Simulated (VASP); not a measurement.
# Si (P6_3/mmc) in VASP: notebook

The runs below take Si through single point, relaxation of cell and atoms, with PBEsol.

Everything below comes from runs of VASP 6.6.1. Logs are shortened: lines on timing, memory, paths and dates and some standing lists are left out, and cuts for length are marked.

### 1 The cell of the first run

It takes space group P6_3/mmc (No. 194, hexagonal). Conventional cell: a = 3.797 Å, b = 3.797 Å, c = 6.267 Å, α = 90.00°, β = 90.00°, γ = 120.00°. Within 3.1 Å of Si (site symmetry 3m) lie 4 Si at 2.33 to 2.34 Å.

This isn't the form of Si at room conditions, which is diamond.

### 2 Single point, PBEsol

Contents of INCAR:

```
SYSTEM = Si
ALGO = Normal
EDIFF = 1E-6
ENCUT = 520
GGA = PS
ISIF = 2
ISMEAR = 0
LASPH = .True.
LCHARG = .False.
LREAL = .False.
LWAVE = .False.
NBANDS = 16
NELM = 80
PREC = Accurate
SIGMA = 0.1
```

Contents of KPOINTS:

```
k-points
0
Gamma
  6 6 4
  0 0 0
```

Contents of POSCAR:

```
Si
1.0
    3.7972341778      0.0000000000      0.0000000000
   -1.8986170889      3.2885012620      0.0000000000
    0.0000000000      0.0000000000      6.2667361969
Si
4
Direct
    0.6666666667      0.3333333333      0.0629118567
    0.3333333333      0.6666666667      0.5629118567
    0.6666666667      0.3333333333      0.4370881433
    0.3333333333      0.6666666667      0.9370881433
```

Potentials or basis: VASP PAW PBE potentials, release 64 (Si).

Started as:

```bash
$ cat potpaw_PBE.64/Si/POTCAR > POTCAR
$ mpirun -np 1 vasp_std > vasp.out
```

OUTCAR:

```text
SYSTEM = Si
   EDIFF = 1E-6
   ENCUT = 520
   GGA = PS
   ISIF = 2
   ISMEAR = 0
   LASPH = .True.
   LREAL = .False.
   NELM = 80
   PREC = Accurate

 ion  position               nearest neighbor table
   1  0.667  0.333  0.063-   4 2.33   4 2.33   4 2.33   3 2.34
   2  0.333  0.667  0.563-   3 2.33   3 2.33   3 2.33   4 2.34
   3  0.667  0.333  0.437-   2 2.33   2 2.33   2 2.33   1 2.34
   4  0.333  0.667  0.937-   1 2.33   1 2.33   1 2.33   2 2.34

  LATTYP: Found a hexagonal cell.
 ALAT       =     3.7972341778
 C/A-ratio  =     1.6503423027

  Lattice vectors:

 A1 = (   3.7972341778,   0.0000000000,   0.0000000000)
 A2 = (  -1.8986170889,   3.2885012620,   0.0000000000)
 A3 = (   0.0000000000,   0.0000000000,   6.2667361969)

Analysis of symmetry for initial positions (statically):
=====================================================================
 Subroutine PRICEL returns:
 Original cell was already a primitive cell.

 Routine SETGRP: Setting up the symmetry group for a
 hexagonal supercell.

 Subroutine GETGRP returns: Found 24 space group operations
 (whereof 12 operations were pure point group operations)
 out of a pool of 24 trial point group operations.

The static configuration has the point symmetry D_3d.
 The point group associated with its full space group is D_6h.

Analysis of symmetry for dynamics (positions and initial velocities):
=====================================================================
 Subroutine PRICEL returns:
 Original cell was already a primitive cell.

 Routine SETGRP: Setting up the symmetry group for a
 hexagonal supercell.

 Subroutine GETGRP returns: Found 24 space group operations
 (whereof 12 operations were pure point group operations)
 out of a pool of 24 trial point group operations.

The dynamic configuration has the point symmetry D_3d.
 The point group associated with its full space group is D_6h.

 Subroutine INISYM returns: Found 24 space group operations
 (whereof 12 operations are pure point group operations),
 and found     1 'primitive' translations

----------------------------------------------------------------------------------------

                                     Primitive cell

  volume of cell :      78.2540

  direct lattice vectors                    reciprocal lattice vectors
     3.797234178  0.000000000  0.000000000     0.263349573  0.152044947  0.000000000
    -1.898617089  3.288501262  0.000000000     0.000000000  0.304089894  0.000000000
     0.000000000  0.000000000  6.266736197     0.000000000  0.000000000  0.159572698

  length of vectors
     3.797234178  3.797234178  6.266736197     0.304089894  0.304089894  0.159572698

  position of ions in fractional coordinates (direct lattice)
     0.666666667  0.333333333  0.062911857
     0.333333333  0.666666667  0.562911857
     0.666666667  0.333333333  0.437088143
     0.333333333  0.666666667  0.937088143

  ion indices of the primitive-cell ions
   primitive index   ion index
                 1           1
                 2           2
                 3           3
                 4           4

----------------------------------------------------------------------------------------

 KPOINTS: k-points

Automatic generation of k-mesh.
 Grid dimensions read from file:
 generate k-points for:    6    6    4

 Generating k-lattice:

  Cartesian coordinates                     Fractional coordinates (reciprocal lattice)
     0.043891596  0.025340824  0.000000000     0.166666667 -0.000000000  0.000000000
     0.000000000  0.050681649  0.000000000     0.000000000  0.166666667  0.000000000
     0.000000000  0.000000000  0.039893174     0.000000000  0.000000000  0.250000000

  Length of vectors
     0.050681649  0.050681649  0.039893174

  Shift w.r.t. Gamma in fractional coordinates (k-lattice)
     0.000000000  0.000000000  0.000000000

 Subroutine IBZKPT returns following result:
 ===========================================

 Found     21 irreducible k-points:

 Following reciprocal coordinates:
            Coordinates               Weight
  0.000000  0.000000  0.000000      1.000000
  0.166667  0.000000  0.000000      6.000000
  0.333333  0.000000  0.000000      6.000000
  0.500000  0.000000  0.000000      3.000000
  0.166667  0.166667  0.000000      6.000000
  0.333333  0.166667  0.000000     12.000000
[... 13 lines left out ...]
  0.333333  0.166667  0.500000     12.000000
  0.333333  0.333333  0.500000      2.000000
   k-points           NKPTS =     21   k-points in BZ     NKDIM =     21   number of bands    NBANDS=     16
   number of dos      NEDOS =    301   number of ions     NIONS =      4
   total plane-waves  NPLWV =  37632
   dimension x,y,z NGX =    28 NGY =   28 NGZ =   48
   dimension x,y,z NGXF=    56 NGYF=   56 NGZF=   96
   ions per type =               4
   NGX,Y,Z   is equivalent  to a cutoff of  12.26, 12.26, 12.73 a.u.
   NGXF,Y,Z  is equivalent  to a cutoff of  24.52, 24.52, 25.47 a.u.
 SYSTEM =  Si
   PREC   = accura    normal or accurate (medium, high low for compatibility)
   ISTART =      0    job   : 0-new  1-cont  2-samecut
   ICHARG =      2    charge: 1-file 2-atom 10-const
   ISPIN  =      1    spin polarized calculation?
   LNONCOLLINEAR =      F non collinear calculations
   LSORBIT =      F    spin-orbit coupling
   LASPH  =      T    aspherical Exc in radial PAW
   ENCUT  =  520.0 eV  38.22 Ry    6.18 a.u.   7.06  7.06 11.65*2*pi/ulx,y,z
   NELM   =     80;   NELMIN=  2; NELMDL= -5     # of ELM steps
   EDIFF  = 0.1E-05   stopping-criterion for ELM
   LREAL  =      F    real-space projection
   EDIFFG = 0.1E-04   stopping-criterion for IOM
   NSW    =      0    number of steps for IOM
   IBRION =     -1    ionic relax: 0-MD 1-quasi-New 2-CG
   NFREE  =      0    steps in history (QN), initial steepest desc. (CG)
   ISIF   =      2    stress and relaxation
   ISYM   =      2    0-nonsym 1-usesym 2-fastsym
   POTIM  = 0.5000    time-step for ionic-motion
   TEBEG  =    0.0;   TEEND  =   0.0 temperature during run
   PSTRESS=    0.0 pullay stress
   NELECT =      16.0000    total number of electrons
   NUPDOWN=      -1.0000    fix difference up-down
   EMIN   =  10.00;   EMAX   =-10.00  energy-range for DOS
   EFERMI =   0.00;   METHOD = LEGACY
   ISMEAR =     0;   SIGMA  =   0.10  broadening in eV -4-tet -1-fermi 0-gaus
   EFERMI_NEDOS =   21; number of points for ismear=-14 and -15
   IALGO  =     38    algorithm
   IMIX   =      4    mixing-type and parameters
     AMIX     =   0.40;   BMIX     =  1.00
     AMIX_MAG =   1.60;   BMIX_MAG =  1.00
  volume/ion in A,a.u.               =      19.56       132.02
  Fermi-wavevector in a.u.,A,eV,Ry     =   0.964449  1.822544 12.655618  0.930162
  Thomas-Fermi vector in A             =   2.094081
   LORBIT       =      0    0 simple, 1 ext, 2 COOP (PROOUT), +10 PAW based schemes
   GGA     = PS    functional components
   LHFCALC =     F    Hartree Fock is set to
   AEXX    =    0.0000 exact exchange contribution
   IVDW    =     0    specifies the selected vdW correction
   LEPSILON=     F    determine dielectric tensor
   LRPA    =     F    only Hartree local field effects (RPA)
 non-spin polarized calculation
 Gauss-broadening in eV      SIGMA  =   0.10
  energy-cutoff  :      520.00
  volume of cell :       78.25
 maximum number of plane-waves:      2121
   NGX = 15   NGY = 15   NGZ = 23

 number of electron      15.9999998 magnetization

 Free energy of the ion-electron system (eV)
  ---------------------------------------------------
  ext. energy  EPLUGINS =         0.00000000
  ---------------------------------------------------
  free energy    TOTEN  =       -22.90527300 eV

  energy without entropy =      -22.90474145  energy(sigma->0) =      -22.90500723

 E-fermi :   6.4068     XC(G=0):  -9.6354

 val. band max:        6.3007347527   @ k =   0.0000   0.0000   0.0000
 cond. band min:       6.5270017964   @ k =   0.5000   0.0000   0.0000
 fundamental gap:      0.2262670437
 Fermi energy:         6.4067855678

 k-point     1 :       0.0000    0.0000    0.0000
  band No.  band energies     occupation
      1      -6.1371      2.00000
      2      -3.7555      2.00000
      3      -1.1142      2.00000
      4       4.7197      2.00000
      5       4.7197      2.00000
      6       5.9378      2.00000
[... 8 lines left out ...]
     15      10.4476      0.00000
     16      12.1257      0.00000

 k-point     2 :       0.1667    0.0000    0.0000
  band No.  band energies     occupation
      1      -5.8069      2.00000
      2      -3.4192      2.00000
      3      -0.9447      2.00000
      4       2.7787      2.00000
      5       4.1484      2.00000
      6       4.4464      2.00000
[... 8 lines left out ...]
     15      11.6123      0.00000
     16      11.8376      0.00000

 k-point     3 :       0.3333    0.0000    0.0000
  band No.  band energies     occupation
      1      -4.8626      2.00000
      2      -2.4492      2.00000
      3      -1.1716      2.00000
      4       1.1765      2.00000
      5       1.8552      2.00000
      6       3.4078      2.00000
[... 8 lines left out ...]
     15      13.2484      0.00000
     16      13.3416      0.00000

 k-point     4 :       0.5000    0.0000    0.0000
  band No.  band energies     occupation
      1      -3.8779      2.00000
      2      -2.3018      2.00000
      3      -1.4052      2.00000
      4       0.2295      2.00000
      5       1.4500      2.00000
      6       3.1280      2.00000
[... 8 lines left out ...]
     15      12.7197      0.00000
     16      14.3131      0.00000
[... 267 lines left out ...]
 k-point    19 :       0.1667    0.1667    0.5000
  band No.  band energies     occupation
      1      -4.3631      2.00000
      2      -4.3631      2.00000
      3       1.0086      2.00000
      4       1.0086      2.00000
      5       3.3902      2.00000
      6       3.3902      2.00000
[... 8 lines left out ...]
     15      11.8548      0.00000
     16      11.8548      0.00000

 k-point    20 :       0.3333    0.1667    0.5000
  band No.  band energies     occupation
      1      -3.2703      2.00000
      2      -3.2703      2.00000
      3      -0.6778      2.00000
      4      -0.6778      2.00000
      5       2.5434      2.00000
      6       2.5434      2.00000
[... 8 lines left out ...]
     15      13.0656      0.00000
     16      13.0656      0.00000

 k-point    21 :       0.3333    0.3333    0.5000
  band No.  band energies     occupation
      1      -2.5731      2.00000
      2      -2.5731      2.00000
      3      -1.2523      2.00000
      4      -1.2523      2.00000
      5       1.6091      2.00000
      6       1.6091      2.00000
[... 8 lines left out ...]
     15      12.5002      0.00000
     16      12.5002      0.00000

------------------------ aborting loop because EDIFF is reached ----------------------------------------

  FORCE on cell =-STRESS in cart. coord.  units (eV):
  Direction    XX          YY          ZZ          XY          YZ          ZX
  --------------------------------------------------------------------------------------
  -------------------------------------------------------------------------------------
  Total        1.2154286      1.2154286      1.2549913      0.0000000      0.0000000      0.0000000
  in kB       24.8847458     24.8847458     25.6947565      0.0000000      0.0000000      0.0000000
  external PRESSURE =      25.1547494 kB  Pullay stress =       0.0000000 kB

 VOLUME and BASIS-vectors are now :
 -----------------------------------------------------------------------------
  energy-cutoff  :      520.00
  volume of cell :       78.25
      direct lattice vectors                 reciprocal lattice vectors
     3.797234178  0.000000000  0.000000000     0.263349573  0.152044947  0.000000000
    -1.898617089  3.288501262  0.000000000     0.000000000  0.304089894  0.000000000
     0.000000000  0.000000000  6.266736197     0.000000000  0.000000000  0.159572698

 POSITION                                       TOTAL-FORCE (eV/Angst)
 -----------------------------------------------------------------------------------
      1.89862      1.09617      0.39425        -0.000000     -0.000000     -0.006212
     -0.00000      2.19233      3.52762         0.000000     -0.000000     -0.006212
      1.89862      1.09617      2.73912        -0.000000     -0.000000      0.006212
     -0.00000      2.19233      5.87248         0.000000      0.000000      0.006212
 -----------------------------------------------------------------------------------
    total drift:                               -0.000000      0.000000     -0.000000

  FREE ENERGIE OF THE ION-ELECTRON SYSTEM (eV)
  ---------------------------------------------------
  free  energy   TOTEN  =       -22.9052730028 eV

  energy  without entropy=      -22.9047414547  energy(sigma->0) =      -22.90500723
```

Wall time 28 s (1 thread of Intel Xeon 8259CL, shared host); peak memory 0.18 GiB.

What came out:

```yaml
Free_energy: -22.9053 eV
Pressure: 2.5 GPa
Largest_force: 0.006 eV/Å
Band_gap_on_the_k_mesh: 0.23 eV (least direct gap 1.01 eV)
```

Forces in eV/Å, atoms in the order of the input:
```
Si   0.000  0.000 -0.006
Si   0.000  0.000 -0.006
Si   0.000  0.000  0.006
Si   0.000  0.000  0.006
```

Levels at points of the mesh, in eV from the valence-band top:
```csv
k point,band 6,band 7,band 8,band 9,band 10,band 11
"(0.00, 0.00, 0.00)",-0.36,0.00,0.00,1.01,1.92,1.92
"(0.50, 0.00, 0.00)",-3.17,-3.15,-1.48,0.23,2.30,2.87
"(0.00, 0.00, 0.50)",-0.97,-0.97,-0.97,1.80,1.80,2.91
"(0.50, 0.00, 0.50)",-2.53,-2.51,-2.51,0.81,0.81,1.51
```

Caveat: semilocal functionals underestimate gaps, and a narrow one can read as zero; the PAW data sets were made with another functional, which shifts forces and pressure a little.

### 3 Single point, PBEsol

This run uses another cell than the first one, of 20.03 Å³/atom.

Contents of INCAR:

```
ALGO = Normal
EDIFF = 1E-6
ENCUT = 520
GGA = PS
ISIF = 2
ISMEAR = 0
LASPH = T
LCHARG = F
LREAL = F
LWAVE = F
NBANDS = 16
NELM = 80
PREC = Accurate
SIGMA = 0.01
```

Contents of KPOINTS:

```
k-points
0
Gamma
  12 12 6
```

Contents of POSCAR:

```
Si
1.0
    3.8246738672      0.0000000000      0.0000000000
   -1.9123369336      3.3122647302      0.0000000000
    0.0000000000      0.0000000000      6.3254031071
Si
4
Direct
    0.6666666667      0.3333333333      0.0630182257
    0.3333333333      0.6666666667      0.5630182257
    0.6666666667      0.3333333333      0.4369817743
    0.3333333333      0.6666666667      0.9369817743
```

Potentials or basis: VASP PAW PBE potentials, release 64 (Si).

Started as:

```bash
$ cat potpaw_PBE.64/Si/POTCAR > POTCAR
$ mpirun -np 1 vasp_std > vasp.out
```

Wall time 100 s (1 thread of Intel Xeon 8259CL, shared host); peak memory 0.22 GiB.

The run converged. Its results:

- Free energy: -22.9486 eV
- Pressure: 0.1 GPa
- Band gap on the k mesh: 0.29 eV (least direct gap 0.97 eV)

Levels at points of the mesh, in eV from the valence-band top:
```tsv
k point	band 5	band 6	band 7	band 8	band 9	band 10	band 11	band 12
(0.00, 0.00, 0.00)	-1.53	-0.36	0.00	0.00	0.97	1.95	1.95	2.29
(0.50, 0.00, 0.00)	-4.74	-3.09	-3.06	-1.46	0.29	2.27	2.88	3.04
(0.00, 0.00, 0.50)	-0.94	-0.94	-0.94	-0.94	1.75	1.75	2.92	2.92
(0.50, 0.00, 0.50)	-2.49	-2.49	-2.45	-2.45	0.81	0.81	1.55	1.55
```

Caveat: semilocal functionals underestimate gaps, and a narrow one can read as zero; the PAW data sets were made with another functional, which shifts forces and pressure a little. A k mesh can miss the band edges.

### 4 Relaxation of cell and atoms, PBEsol

Contents of INCAR:

```
SYSTEM = Si
PREC = Accurate ; ENCUT = 600
EDIFF = 1E-7 ; ISMEAR = 0
SIGMA = 0.01 ; LREAL = .False.
LASPH = .True. ; NELM = 60
ALGO = Normal ; ISIF = 3
LWAVE = .False. ; LCHARG = .False.
GGA = PS ; IBRION = 2
NSW = 80 ; EDIFFG = -0.01
```

Contents of KPOINTS:

```
regular mesh
0
Gamma
  12 12 6
  0 0 0
```

Contents of POSCAR:

```
Si
1.0
    3.7972341778      0.0000000000      0.0000000000
   -1.8986170889      3.2885012620      0.0000000000
    0.0000000000      0.0000000000      6.2667361969
Si
4
Direct
    0.6666666667      0.3333333333      0.0629118567
    0.3333333333      0.6666666667      0.5629118567
    0.6666666667      0.3333333333      0.4370881433
    0.3333333333      0.6666666667      0.9370881433
```

Started as:

```bash
$ cat potpaw_PBE.64/Si/POTCAR > POTCAR
$ mpirun -np 1 vasp_std > vasp.out
```

Wall time 4.2 min (1 thread of Intel Xeon 8259CL, shared host); peak memory 0.24 GiB.

The run converged. Its results:

```
Free energy                           : -22.9485 eV
Relaxed volume                        : 20.06 Å³/atom
Relaxed cell                          : a = 3.827 Å, b = 3.827 Å, c = 6.325 Å, α = 90.00°, β = 90.00°, γ = 120.00°
Space group after relaxing (to 0.1 Å) : P6_3/mmc (No. 194)
Energy gained by relaxing             : 3.7 meV/atom
Ionic steps                           : 3
Pressure after relaxing               : 0.0 GPa
Largest force after relaxing          : 0.007 eV/Å
Band gap on the k mesh                : 0.29 eV (least direct gap 0.96 eV)
```

Forces in eV/Å, atoms in the order of the input:
```
Si   0.000  0.000  0.007
Si   0.000  0.000  0.007
Si   0.000  0.000 -0.007
Si   0.000  0.000 -0.007
```

The path:
| step | energy change (eV) | largest force (eV/Å) | pressure (GPa) | volume (Å³) |
| --- | --- | --- | --- | --- |
| 1 | 0.0000 | 0.0038 | 2.46 | 78.25 |
| 2 | -0.0070 | 0.0075 | -1.65 | 81.71 |
| 3 | -0.0149 | 0.0070 | 0.00 | 80.22 |

Final structure:
```yaml
crystal:
  lattice:
    - [3.82708, 0.00000, 0.00000]
    - [-1.91354, 3.31435, 0.00000]
    - [0.00000, 0.00000, 6.32473]
  atoms:
    - { symbol: Si, position: [0.66667, 0.33333, 0.06293] }
    - { symbol: Si, position: [0.33333, 0.66667, 0.56293] }
    - { symbol: Si, position: [0.66667, 0.33333, 0.43707] }
    - { symbol: Si, position: [0.33333, 0.66667, 0.93707] }
```

Levels at points of the mesh, in eV from the valence-band top:
| k point | band 4 | band 5 | band 6 | band 7 | band 8 | band 9 | band 10 | band 11 | band 12 |
| --- | --- | --- | --- | --- | --- | --- | --- | --- | --- |
| (0.00, 0.00, 0.00) | -1.53 | -1.53 | -0.35 | 0.00 | 0.00 | 0.96 | 1.95 | 1.95 | 2.30 |
| (0.50, 0.00, 0.00) | -6.00 | -4.73 | -3.09 | -3.05 | -1.45 | 0.29 | 2.27 | 2.89 | 3.05 |
| (0.00, 0.00, 0.50) | -4.27 | -0.94 | -0.94 | -0.94 | -0.94 | 1.74 | 1.74 | 2.92 | 2.92 |
| (0.50, 0.00, 0.50) | -7.31 | -2.48 | -2.48 | -2.45 | -2.45 | 0.82 | 0.82 | 1.56 | 1.56 |

Caveat: semilocal functionals underestimate gaps, and a narrow one can read as zero; the PAW data sets were made with another functional, which shifts forces and pressure a little.

### 5 The runs side by side

| task | cell | k mesh | cutoff (eV) | smearing | gap on the mesh (eV) | pressure (GPa) | largest force (eV/Å) |
| --- | --- | --- | --- | --- | --- | --- | --- |
| single point | a = 3.797, b = 3.797, c = 6.267 Å, angles 90.0, 90.0, 120.0°, 4 atoms, atomic positions A | 6 × 6 × 4 | 520 | gaussian 0.1 eV | 0.23 | 2.5 | 0.01 |
| single point | a = 3.825, b = 3.825, c = 6.325 Å, angles 90.0, 90.0, 120.0°, 4 atoms, atomic positions B | 12 × 12 × 6 | 520 | gaussian 0.01 eV | 0.29 | 0.1 | - |
| relaxation of cell and atoms | relaxed from a = 3.797, b = 3.797, c = 6.267 Å, angles 90.0, 90.0, 120.0°, 4 atoms, atomic positions A | 12 × 12 × 6 | 600 | gaussian 0.01 eV | 0.29 | 0.0 | 0.01 |

Alike in all rows: level PBEsol; potentials or basis VASP PAW PBE potentials, release 64 (Si); no spin polarisation.

Caveats: semilocal functionals underestimate gaps, and a narrow one can read as zero; the PAW data sets were made with another functional, which shifts forces and pressure a little.

Total energies depend on the potentials used, so only differences within one code and one set of settings carry meaning.
